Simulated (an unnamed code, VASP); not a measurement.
# One calculation of Rb, two programs

INCAR

```
SYSTEM = Rb
PREC = Accurate ; ENCUT = 520
EDIFF = 1E-6 ; ISMEAR = 0
SIGMA = 0.1 ; LREAL = .False.
LASPH = .True. ; NELM = 60
ALGO = Fast ; ISIF = 2
LWAVE = .False. ; LCHARG = .False.
GGA = PE ; NBANDS = 10
```

File KPOINTS:

```
regular mesh
0
Gamma
  16 16 16
  0 0 0
```

The input POSCAR:

```
Rb
1.0
   -2.8886230037      2.8886230037      2.8886230037
    2.8886230037     -2.8886230037      2.8886230037
    2.8886230037      2.8886230037     -2.8886230037
Rb
1
Direct
    0.0000000000      0.0000000000      0.0000000000
```

Input for the unnamed code:

```yaml
crystal:
  lattice:
    - [-2.8886230037, 2.8886230037, 2.8886230037]
    - [2.8886230037, -2.8886230037, 2.8886230037]
    - [2.8886230037, 2.8886230037, -2.8886230037]
  atoms:
    - { symbol: Rb, position: [0.0, 0.0, 0.0] }
basis:
  ecutwfc: 420
kpoints:
  mp_grid: { grid: [16, 16, 16] }
hamiltonian:
  xc: pbe
  pseudopotentials: { kind: paw }
scf:
  occupations: { method: gaussian, width: 0.1 }
output:
  forces: true
  stress: true
  eigenvalues: true
```

Alike in both runs: task single point; functional PBE; k mesh 16 × 16 × 16; occupations gaussian, width 0.1 eV; no spin polarisation.

|  | VASP | unnamed code |
| --- | --- | --- |
| version | VASP 6.6.1 | unnamed code |
| potentials or method | VASP PAW PBE potentials, release 64 (Rb_sv) | scalar-relativistic, plane waves, PAW |
| plane-wave cutoff (eV) | 520 | 420 |
| valence electrons in the cell | 9 | 9 |

```tsv
	VASP	unnamed code	unnamed code less VASP
gap on the k mesh at the Fermi level (eV)	none	none	-
pressure (GPa)	-0.1	-0.1	0.00
```

A gap of «none» marks a metal or a gap that the smearing closes. With one functional, cell and mesh, what is left measures potentials, basis and numerics.

Run times:

- unnamed code: 6.1 s of wall time on 1 thread of an Arm Neoverse V2, started by `dft run input.yaml --threads 1 --pin off --max-ram 3072MiB --backend cpu --events-out ev --progress --plain --runs-dir out`.

Each time is that of a single run on a shared host, so it is rough. A time includes anything else that the run computed. The unnamed code was a development build.
